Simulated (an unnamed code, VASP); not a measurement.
SnHSeS: VASP beside the unnamed code

The input INCAR:

```
SYSTEM = SnHSeS
  PREC = Accurate
  ENCUT = 400
  EDIFF = 1E-6
  ISMEAR = 0
  SIGMA = 0.05
  LREAL = .False.
  LASPH = .True.
  NELM = 200
  ALGO = Normal
  ISIF = 2
  LWAVE = .False.
  LCHARG = .False.
  ISPIN = 2
  MAGMOM = 0 0 0 1
  LORBIT = 11
  LDIPOL = .True.
  IDIPOL = 3
  DIPOL = 0.5 0.5 0.338
  GGA = PE
  IVDW = 12
  NBANDS = 26
  GGA_COMPAT = .False.
  NELMDL = -8
```

KPOINTS

```
regular mesh
0
Gamma
  9 9 1
  0 0 0
```

Contents of POSCAR:

```
SnHSeS
1.0
    3.6702597540      0.0000000000      0.0000000000
   -1.8351298770      3.1785381854      0.0000000000
    0.0000000000      0.0000000000     20.3330043968
Sn S Se H
1 1 1 1
Direct
    0.0000000000      0.0000000000      0.2826327887
    0.3333333333      0.6666666667      0.3606453947
    0.3333333333      0.6666666667      0.1967244939
    1.2222222222     -0.2222222222      0.5135986888
```

Input for the unnamed code:

```yaml
crystal:
  lattice:
    - [3.670259754, 0.0, 0.0]
    - [-1.835129877, 3.1785381854, 0.0]
    - [0.0, 0.0, 20.3330043968]
  atoms:
    - { symbol: Sn, position: [0.0, 0.0, 0.2826327887] }
    - { symbol: S, position: [0.3333333333, 0.6666666667, 0.3606453947] }
    - { symbol: Se, position: [0.3333333333, 0.6666666667, 0.1967244939] }
    - { symbol: H, position: [1.2222222222, -0.2222222222, 0.5135986888], spin: 1.0 }
basis:
  ecutwfc: 420
kpoints:
  mp_grid: { grid: [9, 9, 1] }
hamiltonian:
  xc: pbe
  dispersion: d3bj
scf:
  occupations: { method: gaussian, width: 0.05 }
output:
  forces: true
  eigenvalues: true
  populations: true
magnetization:
  spin_polarized: true
efield:
  axis: 3
  dipole_correction: true
  ramp_width: 0.04
```

Alike in both runs: task single point; functional PBE; dispersion D3(BJ); k mesh 9 × 9 × 1; occupations gaussian, width 0.05 eV; collinear spin.

|  | VASP | unnamed code |
| --- | --- | --- |
| version | VASP 6.6.1 | unnamed code |
| potentials or method | VASP PAW PBE potentials, release 64 (Sn_d, S, Se, H) | scalar-relativistic, plane waves, PAW |
| plane-wave cutoff (eV) | 400 | 420 |
| valence electrons in the cell | 27 | 37 |

```tsv
	VASP	unnamed code	unnamed code less VASP
gap on the k mesh at the Fermi level (eV)	0.22	0.23	+0.004
least direct gap on the mesh (eV)	0.57	0.57	-0.001
rms of the force components (eV/Å)	0.007	0.008	+0.0001
net moment per atom (μB)	0.25	0.25	0.000
size of the moment on the site where the two differ most (μB)	0.38	0.89	+0.510
```

Site moments also hang on the region over which each program counts them. Atom by atom the forces differ by 0.005 eV/Å (rms over components). VASP's potentials hold 27 valence electrons a cell and the unnamed code's 37, so a difference there can come from the potentials and not from the codes. The unnamed code's warnings: stability check not made.

Time and hardware:

- unnamed code: 33 s of wall time on 1 thread of an Arm Neoverse V2, started by `dft run input.yaml --threads 1 --pin off --max-ram 3072MiB --backend cpu --events-out ev --progress --plain --runs-dir out`.

Each run was timed once on a shared host, so it is rough. A run may also have computed things that aren't shown. The unnamed code was a development build.
